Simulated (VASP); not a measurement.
# NbH (P-6m2) in VASP: further runs

Runs on NbH. Level: PBE. Tasks: single point, relaxation of cell and atoms.

Program: VASP 6.6.1. These are calculated values, not measurements. Logs are shortened: lines on timing, memory, paths and dates and some standing lists are left out, and cuts for length are marked.

## 1. The cell of the first run

It takes space group P-6m2 (No. 187, hexagonal). The conventional cell has a = 2.970 Å, b = 2.970 Å, c = 2.737 Å, α = 90.00°, β = 90.00°, γ = 120.00°. Nb (site symmetry -6m2) has 6 H at 2.19 Å and 8 Nb at 2.74 to 2.97 Å within 3.0 Å. H (site symmetry -6m2) has 6 Nb at 2.19 Å and 8 H at 2.74 to 2.97 Å within 3.0 Å.

The cell was generated, and may not be a known phase.

## 2. Single point, PBE

INCAR reads:

```
PREC = Accurate
ENCUT = 520
EDIFF = 1E-7
ISMEAR = 0
SIGMA = 0.1
LREAL = F
LASPH = T
NELM = 100
ALGO = Normal
ISIF = 2
LWAVE = F
LCHARG = T
GGA = PE
LELF = T
LVHAR = T
NBANDS = 14
```

KPOINTS reads:

```
regular mesh
0
Gamma
  6 6 6
```

POSCAR reads:

```
NbH
1.0
    2.9695081256      0.0000000000      0.0000000000
   -1.4847540628      2.5716694735      0.0000000000
    0.0000000000      0.0000000000      2.7371424009
Nb H
1 1
Direct
    0.6666666667      0.3333333333      0.5000000000
    0.3333333333      0.6666666667      0.0000000000
```

Potentials or basis: VASP PAW PBE potentials, release 64 (Nb_sv, H).

Command:

```bash
$ cat potpaw_PBE.64/Nb_sv/POTCAR potpaw_PBE.64/H/POTCAR > POTCAR
$ mpirun -np 1 vasp_std > vasp.out
```

OUTCAR:

```text
PREC = Accurate
   ENCUT = 520
   EDIFF = 1E-7
   ISMEAR = 0
   LREAL = F
   LASPH = T
   NELM = 100
   ISIF = 2
   GGA = PE

 ion  position               nearest neighbor table
   1  0.667  0.333  0.500-
   2  0.333  0.667  0.000-

  LATTYP: Found a hexagonal cell.
 ALAT       =     2.9695081256
 C/A-ratio  =     0.9217494228

  Lattice vectors:

 A1 = (   2.9695081256,   0.0000000000,   0.0000000000)
 A2 = (  -1.4847540628,   2.5716694735,   0.0000000000)
 A3 = (   0.0000000000,   0.0000000000,   2.7371424009)

Analysis of symmetry for initial positions (statically):
=====================================================================
 Subroutine PRICEL returns:
 Original cell was already a primitive cell.

 Routine SETGRP: Setting up the symmetry group for a
 hexagonal supercell.

 Subroutine GETGRP returns: Found 12 space group operations
 (whereof 12 operations were pure point group operations)
 out of a pool of 24 trial point group operations.

The static configuration has the point symmetry D_3h.

Analysis of symmetry for dynamics (positions and initial velocities):
=====================================================================
 Subroutine PRICEL returns:
 Original cell was already a primitive cell.

 Routine SETGRP: Setting up the symmetry group for a
 hexagonal supercell.

 Subroutine GETGRP returns: Found 12 space group operations
 (whereof 12 operations were pure point group operations)
 out of a pool of 24 trial point group operations.

The dynamic configuration has the point symmetry D_3h.

 Subroutine INISYM returns: Found 12 space group operations
 (whereof 12 operations are pure point group operations),
 and found     1 'primitive' translations

----------------------------------------------------------------------------------------

                                     Primitive cell

  volume of cell :      20.9024

  direct lattice vectors                    reciprocal lattice vectors
     2.969508126  0.000000000  0.000000000     0.336756108  0.194426230  0.000000000
    -1.484754063  2.571669474  0.000000000     0.000000000  0.388852460  0.000000000
     0.000000000  0.000000000  2.737142401     0.000000000  0.000000000  0.365344529

  length of vectors
     2.969508126  2.969508126  2.737142401     0.388852460  0.388852460  0.365344529

  position of ions in fractional coordinates (direct lattice)
     0.666666667  0.333333333  0.500000000
     0.333333333  0.666666667  0.000000000

  ion indices of the primitive-cell ions
   primitive index   ion index
                 1           1
                 2           2

----------------------------------------------------------------------------------------

 KPOINTS: regular mesh

Automatic generation of k-mesh.
 Grid dimensions read from file:
 generate k-points for:    6    6    6

 Generating k-lattice:

  Cartesian coordinates                     Fractional coordinates (reciprocal lattice)
     0.056126018  0.032404372  0.000000000     0.166666667  0.000000000  0.000000000
     0.000000000  0.064808743  0.000000000     0.000000000  0.166666667  0.000000000
     0.000000000  0.000000000  0.060890755     0.000000000  0.000000000  0.166666667

  Length of vectors
     0.064808743  0.064808743  0.060890755

  Shift w.r.t. Gamma in fractional coordinates (k-lattice)
     0.000000000  0.000000000  0.000000000

 Subroutine IBZKPT returns following result:
 ===========================================

 Found     28 irreducible k-points:

 Following reciprocal coordinates:
            Coordinates               Weight
  0.000000  0.000000  0.000000      1.000000
  0.166667  0.000000  0.000000      6.000000
  0.333333  0.000000  0.000000      6.000000
  0.500000 -0.000000  0.000000      3.000000
  0.166667  0.166667  0.000000      6.000000
  0.333333  0.166667  0.000000     12.000000
[... 16 lines left out ...]
  0.166667  0.000000  0.500000      6.000000
  0.333333  0.000000  0.500000      6.000000
 [... further k-points ...]
   k-points           NKPTS =     28   k-points in BZ     NKDIM =     28   number of bands    NBANDS=     14
   number of dos      NEDOS =    301   number of ions     NIONS =      2
   total plane-waves  NPLWV =  11520
   dimension x,y,z NGX =    24 NGY =   24 NGZ =   20
   dimension x,y,z NGXF=    48 NGYF=   48 NGZF=   40
   ions per type =               1   1
   NGX,Y,Z   is equivalent  to a cutoff of  13.44, 13.44, 12.15 a.u.
   NGXF,Y,Z  is equivalent  to a cutoff of  26.87, 26.87, 24.29 a.u.
 SYSTEM =  unknown system
   PREC   = accura    normal or accurate (medium, high low for compatibility)
   ISTART =      0    job   : 0-new  1-cont  2-samecut
   ICHARG =      2    charge: 1-file 2-atom 10-const
   ISPIN  =      1    spin polarized calculation?
   LNONCOLLINEAR =      F non collinear calculations
   LSORBIT =      F    spin-orbit coupling
   LASPH  =      T    aspherical Exc in radial PAW
   ENCUT  =  520.0 eV  38.22 Ry    6.18 a.u.   5.52  5.52  5.09*2*pi/ulx,y,z
   NELM   =    100;   NELMIN=  2; NELMDL= -5     # of ELM steps
   EDIFF  = 0.1E-06   stopping-criterion for ELM
   LREAL  =      F    real-space projection
   EDIFFG = 0.1E-05   stopping-criterion for IOM
   NSW    =      0    number of steps for IOM
   IBRION =     -1    ionic relax: 0-MD 1-quasi-New 2-CG
   NFREE  =      0    steps in history (QN), initial steepest desc. (CG)
   ISIF   =      2    stress and relaxation
   ISYM   =      2    0-nonsym 1-usesym 2-fastsym
   POTIM  = 0.5000    time-step for ionic-motion
   TEBEG  =    0.0;   TEEND  =   0.0 temperature during run
   PSTRESS=    0.0 pullay stress
   NELECT =      14.0000    total number of electrons
   NUPDOWN=      -1.0000    fix difference up-down
   EMIN   =  10.00;   EMAX   =-10.00  energy-range for DOS
   EFERMI =   0.00;   METHOD = LEGACY
   ISMEAR =     0;   SIGMA  =   0.10  broadening in eV -4-tet -1-fermi 0-gaus
   EFERMI_NEDOS =   21; number of points for ismear=-14 and -15
   IALGO  =     38    algorithm
   IMIX   =      4    mixing-type and parameters
     AMIX     =   0.40;   BMIX     =  1.00
     AMIX_MAG =   1.60;   BMIX_MAG =  1.00
  volume/ion in A,a.u.               =      10.45        70.53
  Fermi-wavevector in a.u.,A,eV,Ry     =   1.432359  2.706766 27.914417  2.051652
  Thomas-Fermi vector in A             =   2.551995
   LORBIT       =      0    0 simple, 1 ext, 2 COOP (PROOUT), +10 PAW based schemes
   GGA     = PE    functional components
   LHFCALC =     F    Hartree Fock is set to
   AEXX    =    0.0000 exact exchange contribution
   IVDW    =     0    specifies the selected vdW correction
   LEPSILON=     F    determine dielectric tensor
   LRPA    =     F    only Hartree local field effects (RPA)
 non-spin polarized calculation
 Gauss-broadening in eV      SIGMA  =   0.10
  energy-cutoff  :      520.00
  volume of cell :       20.90
 maximum number of plane-waves:       576
 NGX is ok and might be reduce to    24
   NGX = 11   NGY = 11   NGZ = 11

 number of electron      13.9999998 magnetization

 Free energy of the ion-electron system (eV)
  ---------------------------------------------------
  ext. energy  EPLUGINS =         0.00000000
  ---------------------------------------------------
  free energy    TOTEN  =       -13.31299161 eV

  energy without entropy =      -13.30623000  energy(sigma->0) =      -13.30961080

 E-fermi :  11.1404     XC(G=0): -12.2316

 val. band max:       11.1384965028   @ k =   0.3333   0.3333   0.3333
 cond. band min:      11.1590251800   @ k =   0.3333   0.3333   0.5000
 fundamental gap:      0.0205286772
 Fermi energy:        11.1403659804

 k-point     1 :       0.0000    0.0000    0.0000
  band No.  band energies     occupation
      1     -44.2620      2.00000
      2     -19.7833      2.00000
      3     -19.7833      2.00000
      4     -19.6927      2.00000
      5       1.2908      2.00000
      6       7.5320      2.00000
      7      10.3804      2.00000
      8      10.3804      2.00000
      9      15.0199      0.00000
     10      15.0199      0.00000
     11      17.3165      0.00000
     12      23.0100      0.00000
     13      26.8442      0.00000
     14      26.9768      0.00000

 k-point     2 :       0.1667    0.0000    0.0000
  band No.  band energies     occupation
      1     -44.2266      2.00000
      2     -20.0520      2.00000
      3     -19.8423      2.00000
      4     -19.6648      2.00000
      5       1.9911      2.00000
      6       7.9016      2.00000
      7       9.3118      2.00000
      8      11.2106      0.32036
      9      14.0382      0.00000
     10      14.8614      0.00000
     11      18.4211      0.00000
     12      23.9764      0.00000
     13      24.7734      0.00000
     14      25.2574      0.00000

 k-point     3 :       0.3333    0.0000    0.0000
  band No.  band energies     occupation
      1     -44.1549      2.00000
      2     -20.5629      2.00000
      3     -19.9583      2.00000
      4     -19.6084      2.00000
      5       3.4259      2.00000
      6       7.7955      2.00000
      7       8.9522      2.00000
      8      12.6487      0.00000
      9      13.3900      0.00000
     10      14.5617      0.00000
     11      18.2648      0.00000
     12      22.4728      0.00000
     13      23.1976      0.00000
     14      27.5266      0.00000
[... 324 lines left out ...]
 k-point    23 :       0.1667    0.0000    0.5000
  band No.  band energies     occupation
      1     -44.0494      2.00000
      2     -21.0583      2.00000
      3     -19.8908      2.00000
      4     -19.7045      2.00000
      5       4.7619      2.00000
      6       8.1355      2.00000
      7      10.7710      2.00000
      8      11.3771      0.00081
      9      12.1211      0.00000
     10      12.3148      0.00000
     11      19.4456      0.00000
     12      19.7653      0.00000
     13      26.1530      0.00000
     14      26.4986      0.00000

 k-point    24 :       0.3333    0.0000    0.5000
  band No.  band energies     occupation
      1     -43.9821      2.00000
      2     -20.9468      2.00000
      3     -20.3537      2.00000
      4     -19.8129      2.00000
      5       3.8848      2.00000
      6       8.5250      2.00000
      7      10.7404      2.00000
      8      12.3371      0.00000
      9      12.4672      0.00000
     10      14.1269      0.00000
     11      18.8937      0.00000
     12      19.3778      0.00000
     13      26.0356      0.00000
     14      27.5346      0.00000

 [... further k-points ...]
[... 5 lines left out ...]
  --------------------------------------------------------------------------------------
  -------------------------------------------------------------------------------------
  Total       -0.0452051     -0.0452051     -0.0565844      0.0000000     -0.0000000      0.0000000
  in kB       -3.4649815     -3.4649815     -4.3372061      0.0000000     -0.0000000      0.0000000
  external PRESSURE =      -3.7557230 kB  Pullay stress =       0.0000000 kB

 VOLUME and BASIS-vectors are now :
 -----------------------------------------------------------------------------
  energy-cutoff  :      520.00
  volume of cell :       20.90
      direct lattice vectors                 reciprocal lattice vectors
     2.969508126  0.000000000  0.000000000     0.336756108  0.194426230  0.000000000
    -1.484754063  2.571669474  0.000000000     0.000000000  0.388852460  0.000000000
     0.000000000  0.000000000  2.737142401     0.000000000  0.000000000  0.365344529

 POSITION                                       TOTAL-FORCE (eV/Angst)
 -----------------------------------------------------------------------------------
      1.48475      0.85722      1.36857         0.000000      0.000000      0.000000
     -0.00000      1.71445      0.00000         0.000000     -0.000000      0.000000
 -----------------------------------------------------------------------------------
    total drift:                               -0.000000      0.000000      0.000000

  FREE ENERGIE OF THE ION-ELECTRON SYSTEM (eV)
  ---------------------------------------------------
  free  energy   TOTEN  =       -13.3129916096 eV

  energy  without entropy=      -13.3062299997  energy(sigma->0) =      -13.30961080
```

It took 3.8 s on 1 thread of Intel Xeon 6975P-C (Granite Rapids), shared host; peak memory 0.13 GiB.

Results:

| Item | Value |
| --- | --- |
| Free energy | -13.3130 eV |
| Pressure | -0.4 GPa |
| Band gap on the k mesh | zero (bands 7 and 8 overlap by 1.29 eV) |

Stress tensor (GPa, compression positive):
```
-0.35  0.00  0.00
 0.00 -0.35  0.00
 0.00  0.00 -0.43
```

Levels at points of the mesh, in eV from the Fermi level:
```csv
k point,band 3,band 4,band 5,band 6,band 7,band 8,band 9,band 10,band 11,band 12
"(0.00, 0.00, 0.00)",-30.92,-30.83,-9.85,-3.61,-0.76,-0.76,3.88,3.88,6.18,11.87
"(0.50, 0.00, 0.00)",-31.16,-30.72,-7.06,-2.89,-2.68,0.96,3.28,4.02,7.31,9.45
"(0.00, 0.00, 0.50)",-30.79,-30.79,-5.82,-3.94,0.18,0.18,0.61,0.61,8.34,11.12
"(0.50, 0.00, 0.50)",-31.72,-31.01,-7.62,-2.99,-0.68,1.01,4.39,4.71,5.60,9.37
```

Caveat: the k points lie up to 0.41 Å⁻¹ apart, too coarse for converged energies and pressures of a metal.

[end of part 1 of 2]

The gap in the log of VASP goes by the Fermi energy; the results here count the filled bands.